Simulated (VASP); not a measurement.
Here is a VASP 6.6.1 calculation.

The input INCAR:

```
SYSTEM = Mg2C
  ALGO = Normal
  EDIFF = 1E-6
  ENCUT = 600
  GGA = PE
  GGA_COMPAT = .False.
  ISIF = 2
  ISMEAR = 0
  LASPH = .True.
  LCHARG = .False.
  LREAL = .False.
  LWAVE = .False.
  NBANDS = 11
  NELM = 120
  PREC = Accurate
  SIGMA = 0.01
```

File KPOINTS:

```
k-points
0
Gamma
  4 4 4
  0 0 0
```

Contents of POSCAR:

```
Mg2C
1.0
    0.0000000000      2.7109426181      2.7109426181
    2.7109426181      0.0000000000      2.7109426181
    2.7109426181      2.7109426181      0.0000000000
C Mg
1 2
Direct
    0.0000000000      0.0000000000      0.0000000000
    0.2500000000      0.2500000000      0.2500000000
    0.7500000000      0.7500000000      0.7500000000
```

Potentials or basis: VASP PAW PBE potentials, release 64 (C, Mg).

Command:

```bash
$ cat potpaw_PBE.64/C/POTCAR potpaw_PBE.64/Mg/POTCAR > POTCAR
$ mpirun -np 1 vasp_std > vasp.out
```

Q: Predict the pressure.

A: 1.5 GPa.

Q: Predict the band gap on the k mesh.

A: 0.69 eV, indirect (least direct gap 1.48 eV).

Caveat: the k points lie up to 0.50 Å⁻¹ apart. A k mesh can miss the band edges.

The PBE single point behind this (3 atoms in its input) took 4.8 s (wall time) on one MPI rank of Intel Xeon Platinum 8375C (Ice Lake). The host was shared with other jobs, which can slow a run.
